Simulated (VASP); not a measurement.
Write the native input for VASP 6.6.1 that does the following.

| Property | Result |
| --- | --- |
| Task | single point |
| Functional | r2SCAN |
| Potentials or basis | VASP PAW PBE potentials, release 64 (Al, H) |
| Cutoff | 550 eV |
| k mesh | 6 × 6 × 6 |
| Occupations | gaussian, width 0.1 eV |
| Spin | no spin polarisation |
| Dipole correction | no |
| Further INCAR settings | ALGO = Normal; EDIFF = 1e-06; NBANDS = 26 |

Crystal: AlH2.

```
Al H
1.0
     3.88323    2.24198    2.81344
    -3.88323    2.24198    2.81344
     0.00000   -4.48397    2.81344
Al H
5 10
Direct
  0.29390 0.29390 0.29390
  0.70610 0.70610 0.70610
  0.78414 0.21586 0.00000
  0.00000 0.78414 0.21586
  0.21586 0.00000 0.78414
  0.50000 0.50000 0.50000
  0.54353 0.11936 0.21718
  0.21718 0.54353 0.11936
  0.11936 0.21718 0.54353
  0.88064 0.45647 0.78282
  0.78282 0.88064 0.45647
  0.45647 0.78282 0.88064
  0.79884 0.50000 0.20116
  0.50000 0.20116 0.79884
  0.20116 0.79884 0.50000
```

These files were run (other wordings do the same):

POSCAR

```
AlH2
1.0
    3.8832277592      2.2419825921      2.8134402510
   -3.8832277592      2.2419825921      2.8134402510
    0.0000000000     -4.4839651842      2.8134402510
Al H
5 10
Direct
    0.2939040002      0.2939040002      0.2939040002
    0.7060959998      0.7060959998      0.7060959998
    0.7841444689      0.2158555311      0.0000000000
    0.0000000000      0.7841444689      0.2158555311
    0.2158555311      0.0000000000      0.7841444689
    0.5000000000      0.5000000000      0.5000000000
    0.5435261797      0.1193588735      0.2171773152
    0.2171773152      0.5435261797      0.1193588735
    0.1193588735      0.2171773152      0.5435261797
    0.8806411265      0.4564738203      0.7828226848
    0.7828226848      0.8806411265      0.4564738203
    0.4564738203      0.7828226848      0.8806411265
    0.7988414599      0.5000000000      0.2011585401
    0.5000000000      0.2011585401      0.7988414599
    0.2011585401      0.7988414599      0.5000000000
```

INCAR.step1

```
ALGO = Normal ; EDIFF = 1E-5
ENCUT = 550 ; GGA = PE
GGA_COMPAT = False ; ISMEAR = 0
LASPH = True ; LCHARG = False
LREAL = False ; LWAVE = True
NBANDS = 26 ; NELM = 120
PREC = Accurate ; SIGMA = 0.1
```

INCAR.step2

```
ALGO = Normal ; EDIFF = 1E-6
ENCUT = 550 ; GGA_COMPAT = False
ISIF = 2 ; ISMEAR = 0
ISTART = 1 ; LASPH = True
LCHARG = True ; LELF = True
LMIXTAU = True ; LREAL = False
LVHAR = True ; LWAVE = False
METAGGA = R2SCAN ; NBANDS = 26
NELM = 120 ; PREC = Accurate
SIGMA = 0.1
```

KPOINTS

```
k-points
0
Gamma
  6 6 6
```

Potentials or basis: VASP PAW PBE potentials, release 64 (Al, H).

Launch:

```sh
$ cat potpaw_PBE.64/Al/POTCAR potpaw_PBE.64/H/POTCAR > POTCAR
$ cp INCAR.step1 INCAR
$ mpirun -np 1 vasp_std > vasp.out
$ cp INCAR.step2 INCAR
$ mpirun -np 1 vasp_std > vasp.out
```

It gave:

| Quantity | Value |
| --- | --- |
| Pressure | -1.9 GPa |
| Largest force | 0.126 eV/Å |
| Band gap on the k mesh | zero (an odd number of electrons rules out a gap without spin polarisation) |

Caveat: the PAW data sets were made with another functional, which shifts forces and pressure a little; an odd number of electrons without spin polarisation forces a metal; a magnetic or distorted state may lie lower.

Run time: 6.1 min on 1 thread of Intel Xeon 8481C, with other jobs on the host, peak memory 0.31 GiB.
